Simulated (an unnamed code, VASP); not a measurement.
**MoS2 in VASP and in the unnamed code**

```
Mo S
1.0
     3.44172    0.00000    0.00000
    -1.72086    2.98062    0.00000
     0.00000    0.00000   11.47951
Mo S
2 4
Direct
  0.33333 0.66667 0.25000
  0.66667 0.33333 0.75000
  0.33333 0.66667 0.62599
  0.66667 0.33333 0.12599
  0.33333 0.66667 0.87401
  0.66667 0.33333 0.37401
```

Alike in both runs: task single point; functional PBEsol; k mesh 12 × 12 × 4; no spin polarisation.

|  | VASP | unnamed code |
| --- | --- | --- |
| version | VASP 6.6.1 | unnamed code |
| potentials or method | VASP PAW PBE potentials, release 64 (Mo_sv, S) | scalar-relativistic, plane waves, PAW |
| plane-wave cutoff (eV) | 520 | 420 |
| occupations | methfessel-paxton of order 1, width 0.2 eV | cold, width 0.2 eV |
| valence electrons in the cell | 52 | 52 |

The unnamed code gave:

| Property | Result |
| --- | --- |
| gap on the k mesh at the Fermi level (eV) | none |
| pressure (GPa) | -9.6 |
| traceless stress, the component that is largest in VASP (GPa) | 15.79 |
| rms of the force components (eV/Å) | 0.293 |

Q: Which values does VASP return?

A: gap on the k mesh at the Fermi level (eV): none; pressure (GPa): -9.6; traceless stress, the component that is largest in VASP (GPa): 15.81; rms of the force components (eV/Å): 0.294.

VASP's potentials were made for PBE, not for PBEsol. Atom by atom the forces differ by 0.000 eV/Å (rms over components). A gap of «none» marks a metal or a gap that the smearing closes.

Cost of the runs:

|  | VASP | unnamed code |
| --- | --- | --- |
| wall time | not given | 3.6 s |
| run on | 1 core | 2 threads |
| processor | AMD EPYC 7R13 (Zen 3) | AMD EPYC 7R43 (Zen 3) |
| launch command | `mpirun -np 1 vasp_std > vasp.out` | `dft run input.yaml --threads 2 --pin off --max-ram 4096MiB --backend cpu --events-out ev --progress --plain --runs-dir out` |

Each run was timed once on a host shared with other jobs, which can slow it. A run may also have computed things that aren't shown. The unnamed code was a development build. These times show the scale of the cost.
